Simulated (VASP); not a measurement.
# MoS3 (Pm-3m) in VASP: single point with PBE+U

Aim: the single point of MoS3 with PBE+U.

All numbers are computed with VASP 6.6.1; they aren't measurements. Logs are shortened: lines on timing, memory, paths and dates and some standing lists are left out, and cuts for length are marked.

## (1) The cell of the first run

It takes space group Pm-3m (No. 221, cubic). Conventional cell: a = 4.682 Å, b = 4.682 Å, c = 4.682 Å, α = 90.00°, β = 90.00°, γ = 90.00°. Within 3.1 Å of Mo (site symmetry m-3m) lie 6 S at 2.34 Å. Within 3.1 Å of S (site symmetry 4/mmm) lie 2 Mo at 2.34 Å.

## (2) Single point, PBE+U

Contents of INCAR:

```
SYSTEM = MoS3
PREC = Accurate
ENCUT = 520
EDIFF = 1E-6
ISMEAR = 0
SIGMA = 0.1
LREAL = .FALSE.
LASPH = .TRUE.
NELM = 150
ALGO = Normal
ISIF = 2
LWAVE = .FALSE.
LCHARG = .TRUE.
LMAXMIX = 4
LDAU = .TRUE.
LDAUTYPE = 2
LDAUL = 2 -1
LDAUU = 4.38 0
LDAUJ = 0 0
LDAUPRINT = 1
GGA = PE
LELF = .TRUE.
LVHAR = .TRUE.
NBANDS = 24
```

Contents of KPOINTS:

```
regular mesh
0
G
  10 10 10
  0 0 0
```

Contents of POSCAR:

```
MoS3
1.0
    4.6817641542      0.0000000000      0.0000000000
    0.0000000000      4.6817641542      0.0000000000
    0.0000000000      0.0000000000      4.6817641542
Mo S
1 3
Direct
    0.0000000000      0.0000000000      0.0000000000
    0.0000000000      0.0000000000      0.5000000000
    0.0000000000      0.5000000000      0.0000000000
    0.5000000000      0.0000000000      0.0000000000
```

Potentials or basis: VASP PAW PBE potentials, release 64 (Mo_sv, S).

On the command line:

```console
cat potpaw_PBE.64/Mo_sv/POTCAR potpaw_PBE.64/S/POTCAR > POTCAR
mpirun -np 1 vasp_std > vasp.out
```

OUTCAR:

```text
SYSTEM = MoS3
   PREC = Accurate
   ENCUT = 520
   EDIFF = 1E-6
   ISMEAR = 0
   LREAL = .FALSE.
   LASPH = .TRUE.
   NELM = 150
   ISIF = 2
   GGA = PE

 ion  position               nearest neighbor table
   1  0.000  0.000  0.000-   2 2.34   3 2.34   4 2.34   2 2.34   3 2.34   4 2.34
   2  0.000  0.000  0.500-   1 2.34   1 2.34
   3  0.000  0.500  0.000-   1 2.34   1 2.34
   4  0.500  0.000  0.000-   1 2.34   1 2.34

  LATTYP: Found a simple cubic cell.
 ALAT       =     4.6817641542

  Lattice vectors:

 A1 = (   4.6817641542,   0.0000000000,   0.0000000000)
 A2 = (   0.0000000000,   4.6817641542,   0.0000000000)
 A3 = (   0.0000000000,   0.0000000000,   4.6817641542)

Analysis of symmetry for initial positions (statically):
=====================================================================
 Subroutine PRICEL returns:
 Original cell was already a primitive cell.

 Routine SETGRP: Setting up the symmetry group for a
 simple cubic supercell.

 Subroutine GETGRP returns: Found 48 space group operations
 (whereof 48 operations were pure point group operations)
 out of a pool of 48 trial point group operations.

The static configuration has the point symmetry O_h .

Analysis of symmetry for dynamics (positions and initial velocities):
=====================================================================
 Subroutine PRICEL returns:
 Original cell was already a primitive cell.

 Routine SETGRP: Setting up the symmetry group for a
 simple cubic supercell.

 Subroutine GETGRP returns: Found 48 space group operations
 (whereof 48 operations were pure point group operations)
 out of a pool of 48 trial point group operations.

The dynamic configuration has the point symmetry O_h .

 Subroutine INISYM returns: Found 48 space group operations
 (whereof 48 operations are pure point group operations),
 and found     1 'primitive' translations

----------------------------------------------------------------------------------------

                                     Primitive cell

  volume of cell :     102.6192

  direct lattice vectors                    reciprocal lattice vectors
     4.681764154  0.000000000  0.000000000     0.213594698  0.000000000  0.000000000
     0.000000000  4.681764154  0.000000000     0.000000000  0.213594698  0.000000000
     0.000000000  0.000000000  4.681764154     0.000000000  0.000000000  0.213594698

  length of vectors
     4.681764154  4.681764154  4.681764154     0.213594698  0.213594698  0.213594698

  position of ions in fractional coordinates (direct lattice)
     0.000000000  0.000000000  0.000000000
     0.000000000  0.000000000  0.500000000
     0.000000000  0.500000000  0.000000000
     0.500000000  0.000000000  0.000000000

  ion indices of the primitive-cell ions
   primitive index   ion index
                 1           1
                 2           2
                 3           3
                 4           4

----------------------------------------------------------------------------------------

 KPOINTS: regular mesh

Automatic generation of k-mesh.
 Grid dimensions read from file:
 generate k-points for:   10   10   10

 Generating k-lattice:

  Cartesian coordinates                     Fractional coordinates (reciprocal lattice)
     0.021359470  0.000000000  0.000000000     0.100000000  0.000000000  0.000000000
     0.000000000  0.021359470  0.000000000     0.000000000  0.100000000  0.000000000
     0.000000000  0.000000000  0.021359470     0.000000000  0.000000000  0.100000000

  Length of vectors
     0.021359470  0.021359470  0.021359470

  Shift w.r.t. Gamma in fractional coordinates (k-lattice)
[... 35 lines left out ...]
   number of dos      NEDOS =    301   number of ions     NIONS =      4
   total plane-waves  NPLWV =  46656
   dimension x,y,z NGX =    36 NGY =   36 NGZ =   36
   dimension x,y,z NGXF=    72 NGYF=   72 NGZF=   72
   ions per type =               1   3
   NGX,Y,Z   is equivalent  to a cutoff of  12.78, 12.78, 12.78 a.u.
   NGXF,Y,Z  is equivalent  to a cutoff of  25.57, 25.57, 25.57 a.u.
 SYSTEM =  MoS3
   PREC   = accura    normal or accurate (medium, high low for compatibility)
   ISTART =      0    job   : 0-new  1-cont  2-samecut
   ICHARG =      2    charge: 1-file 2-atom 10-const
   ISPIN  =      1    spin polarized calculation?
   LNONCOLLINEAR =      F non collinear calculations
   LSORBIT =      F    spin-orbit coupling
   LASPH  =      T    aspherical Exc in radial PAW
   ENCUT  =  520.0 eV  38.22 Ry    6.18 a.u.   8.70  8.70  8.70*2*pi/ulx,y,z
   NELM   =    150;   NELMIN=  2; NELMDL= -5     # of ELM steps
   EDIFF  = 0.1E-05   stopping-criterion for ELM
   LREAL  =      F    real-space projection
   EDIFFG = 0.1E-04   stopping-criterion for IOM
   NSW    =      0    number of steps for IOM
   IBRION =     -1    ionic relax: 0-MD 1-quasi-New 2-CG
   NFREE  =      0    steps in history (QN), initial steepest desc. (CG)
   ISIF   =      2    stress and relaxation
   ISYM   =      2    0-nonsym 1-usesym 2-fastsym
   POTIM  = 0.5000    time-step for ionic-motion
   TEBEG  =    0.0;   TEEND  =   0.0 temperature during run
   PSTRESS=    0.0 pullay stress
   NELECT =      32.0000    total number of electrons
   NUPDOWN=      -1.0000    fix difference up-down
   EMIN   =  10.00;   EMAX   =-10.00  energy-range for DOS
   EFERMI =   0.00;   METHOD = LEGACY
   ISMEAR =     0;   SIGMA  =   0.10  broadening in eV -4-tet -1-fermi 0-gaus
   EFERMI_NEDOS =   21; number of points for ismear=-14 and -15
   IALGO  =     38    algorithm
   IMIX   =      4    mixing-type and parameters
     AMIX     =   0.40;   BMIX     =  1.00
     AMIX_MAG =   1.60;   BMIX_MAG =  1.00
  volume/ion in A,a.u.               =      25.65       173.13
  Fermi-wavevector in a.u.,A,eV,Ry     =   1.110151  2.097881 16.768292  1.232435
  Thomas-Fermi vector in A             =   2.246699
   LORBIT       =      0    0 simple, 1 ext, 2 COOP (PROOUT), +10 PAW based schemes
 LDA+U is selected, type is set to LDAUTYPE =  2
   angular momentum for each species LDAUL =     2   -1
   U (eV)           for each species LDAUU =   4.4  0.0
   J (eV)           for each species LDAUJ =   0.0  0.0
   GGA     = PE    functional components
   LHFCALC =     F    Hartree Fock is set to
   AEXX    =    0.0000 exact exchange contribution
   IVDW    =     0    specifies the selected vdW correction
   LEPSILON=     F    determine dielectric tensor
   LRPA    =     F    only Hartree local field effects (RPA)
 non-spin polarized calculation
 Gauss-broadening in eV      SIGMA  =   0.10
  energy-cutoff  :      520.00
  volume of cell :      102.62
 maximum number of plane-waves:      2800
 NGX is ok and might be reduce to    36
   NGX = 17   NGY = 17   NGZ = 17

atom =   1  type =  1  l = 2

 onsite density matrix

spin component  1

  0.3589 -0.0000  0.0000  0.0000  0.0000
 -0.0000  0.3589 -0.0000 -0.0000 -0.0000
  0.0000 -0.0000  0.3959 -0.0000  0.0000
  0.0000 -0.0000 -0.0000  0.3589 -0.0000
  0.0000 -0.0000  0.0000 -0.0000  0.3959

spin component  2

  0.3589 -0.0000  0.0000  0.0000  0.0000
 -0.0000  0.3589 -0.0000 -0.0000 -0.0000
  0.0000 -0.0000  0.3959 -0.0000  0.0000
  0.0000 -0.0000 -0.0000  0.3589 -0.0000
  0.0000 -0.0000  0.0000 -0.0000  0.3959

 occupancies and eigenvectors

  o =  0.3589  v =  1.0000  0.0000  0.0000  0.0000  0.0000  0.0000  0.0000  0.0000  0.0000  0.0000      0.0000  0.0000  0.0000  0.0000  0.0000  0.0000  0.0000  0.0000  0.0000  0.0000
  o =  0.3589  v =  0.0000  0.0000  0.0000  0.0000  0.0000  1.0000  0.0000  0.0000  0.0000  0.0000      0.0000  0.0000  0.0000  0.0000  0.0000  0.0000  0.0000  0.0000  0.0000  0.0000
  o =  0.3589  v =  0.0000 -0.0902  0.0000 -0.9959  0.0000  0.0000  0.0000  0.0000  0.0000  0.0000      0.0000  0.0000  0.0000  0.0000  0.0000  0.0000  0.0000  0.0000  0.0000  0.0000
  o =  0.3589  v =  0.0000  0.0000  0.0000  0.0000  0.0000  0.0000 -0.0902  0.0000 -0.9959  0.0000      0.0000  0.0000  0.0000  0.0000  0.0000  0.0000  0.0000  0.0000  0.0000  0.0000
  o =  0.3589  v =  0.0000 -0.9959  0.0000  0.0902 -0.0000  0.0000  0.0000  0.0000  0.0000  0.0000      0.0000  0.0000  0.0000  0.0000  0.0000  0.0000  0.0000  0.0000  0.0000  0.0000
  o =  0.3589  v =  0.0000  0.0000  0.0000  0.0000  0.0000  0.0000 -0.9959  0.0000  0.0902 -0.0000      0.0000  0.0000  0.0000  0.0000  0.0000  0.0000  0.0000  0.0000  0.0000  0.0000
  o =  0.3959  v =  0.0000  0.0000  0.0000  0.0000  0.0000  0.0000 -0.0000  0.0106  0.0000  0.9999      0.0000  0.0000  0.0000  0.0000  0.0000  0.0000  0.0000  0.0000  0.0000  0.0000
  o =  0.3959  v =  0.0000 -0.0000  0.0106  0.0000  0.9999  0.0000  0.0000  0.0000  0.0000  0.0000      0.0000  0.0000  0.0000  0.0000  0.0000  0.0000  0.0000  0.0000  0.0000  0.0000
  o =  0.3959  v =  0.0000  0.0000  0.0000  0.0000  0.0000  0.0000 -0.0000 -0.9999  0.0000  0.0106      0.0000  0.0000  0.0000  0.0000  0.0000  0.0000  0.0000  0.0000  0.0000  0.0000
  o =  0.3959  v =  0.0000 -0.0000 -0.9999  0.0000  0.0106  0.0000  0.0000  0.0000  0.0000  0.0000      0.0000  0.0000  0.0000  0.0000  0.0000  0.0000  0.0000  0.0000  0.0000  0.0000

 number of electron      31.9999999 magnetization

 Free energy of the ion-electron system (eV)
  ---------------------------------------------------
  ext. energy  EPLUGINS =         0.00000000
  ---------------------------------------------------
  free energy    TOTEN  =       -18.15236701 eV

  energy without entropy =      -18.14946672  energy(sigma->0) =      -18.15091687

 E-fermi :   3.0192     XC(G=0):  -8.5555

 val. band max:        2.9536535210   @ k =   0.5000   0.3000   0.3000
 cond. band min:       3.1146397941   @ k =   0.4000   0.4000   0.4000
 fundamental gap:      0.1609862731
 Fermi energy:         3.0192283699

 k-point     1 :       0.0000    0.0000    0.0000
  band No.  band energies     occupation
      1     -59.6457      2.00000
      2     -33.7101      2.00000
      3     -33.7101      2.00000
      4     -33.7101      2.00000
      5     -10.6440      2.00000
      6      -9.2578      2.00000
[... 637 lines left out ...]
     23      10.9786      0.00000
     24      11.7351      0.00000

 [... further k-points ...]
[... 5 lines left out ...]
  --------------------------------------------------------------------------------------
  -------------------------------------------------------------------------------------
  Total        0.6875031      0.6875031      0.6875031      0.0000000     -0.0000000      0.0000000
  in kB       10.7338784     10.7338784     10.7338784      0.0000000     -0.0000000      0.0000000
  external PRESSURE =      10.7338784 kB  Pullay stress =       0.0000000 kB

 VOLUME and BASIS-vectors are now :
 -----------------------------------------------------------------------------
  energy-cutoff  :      520.00
  volume of cell :      102.62
      direct lattice vectors                 reciprocal lattice vectors
     4.681764154  0.000000000  0.000000000     0.213594698  0.000000000  0.000000000
     0.000000000  4.681764154  0.000000000     0.000000000  0.213594698  0.000000000
     0.000000000  0.000000000  4.681764154     0.000000000  0.000000000  0.213594698

 POSITION                                       TOTAL-FORCE (eV/Angst)
 -----------------------------------------------------------------------------------
      0.00000      0.00000      0.00000         0.000000      0.000000      0.000000
      0.00000      0.00000      2.34088         0.000000      0.000000      0.000000
      0.00000      2.34088      0.00000         0.000000      0.000000      0.000000
      2.34088      0.00000      0.00000         0.000000      0.000000      0.000000
 -----------------------------------------------------------------------------------
    total drift:                                0.000000     -0.000000     -0.000000

  FREE ENERGIE OF THE ION-ELECTRON SYSTEM (eV)
  ---------------------------------------------------
  free  energy   TOTEN  =       -18.1523670147 eV

  energy  without entropy=      -18.1494667207  energy(sigma->0) =      -18.15091687
```

Run time: 68 s. Hardware: 1 thread of Intel Xeon Platinum 8488C (Sapphire Rapids), shared host; peak memory 0.27 GiB.

Results:

```
Free energy            : -18.1524 eV
Pressure               : 1.1 GPa
Band gap on the k mesh : zero (bands 16 and 17 overlap by 1.21 eV)
```

Eigenvalues of the final occupation matrices:
```csv
site,spin,trace,eigenvalues
site 1 d,1,1.87,0.36 0.36 0.36 0.40 0.40
site 1 d,2,1.87,0.36 0.36 0.36 0.40 0.40
```

Caveat: U without spin polarisation on a metal has little footing.
